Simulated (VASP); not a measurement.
Runs of VASP 6.6.1 on AcB. The structure is that of space group P-6m2 (No. 187), or close to it. The cells are those of the table. 

```tsv
task	level	potentials or basis	cell	k mesh	cutoff (eV)	gap on the mesh (eV)	pressure (GPa)
single point	PBE	VASP PAW PBE potentials, release 64 (Ac, B)	a = 4.102, b = 4.102, c = 4.003 Å, angles 90.0, 90.0, 120.0°, 2 atoms	6 × 6 × 6	520	none	(a)
single point	LDA	VASP PAW LDA potentials, release 64 (Ac, B)	a = 4.095, b = 4.095, c = 3.455 Å, angles 90.0, 90.0, 120.0°, 2 atoms	10 × 10 × 10	520	none	-3.8
single point	PBE	VASP PAW PBE potentials, release 64 (Ac, B)	a = 4.090, b = 4.090, c = 3.451 Å, angles 90.0, 90.0, 120.0°, 2 atoms	10 × 10 × 10	520	none	0.2
relaxation of shape and atoms at fixed volume	PBE	VASP PAW PBE potentials, release 64 (Ac, B)	relaxed from a = 4.106, b = 4.106, c = 3.423 Å, angles 90.0, 90.0, 120.0°, 2 atoms	10 × 10 × 10	600	none	0.2
```

Alike in all rows: no spin polarisation; smearing gaussian 0.05 eV.

Estimate the missing entries.

(a) -5.9.

Caveats: spin-orbit coupling is left out, which moves the levels of the heavy elements; the cell stands under tension (at least some runs).

A k mesh can miss the band edges, and the runs leave out spin-orbit coupling on Ac.

A gap of «none» marks levels without a gap at the run's occupations.

Wall times with 2 atoms in the input: PBE single point (2 runs), 11 to 28 s each; LDA single point, 26 s; PBE cell relaxation, 71 s. They ran on one MPI rank of Intel Xeon 6975P-C (Granite Rapids). Launch command: `mpirun -np 1 vasp_std > vasp.out`. This isn't a like-for-like benchmark. The hosts were shared with other jobs.
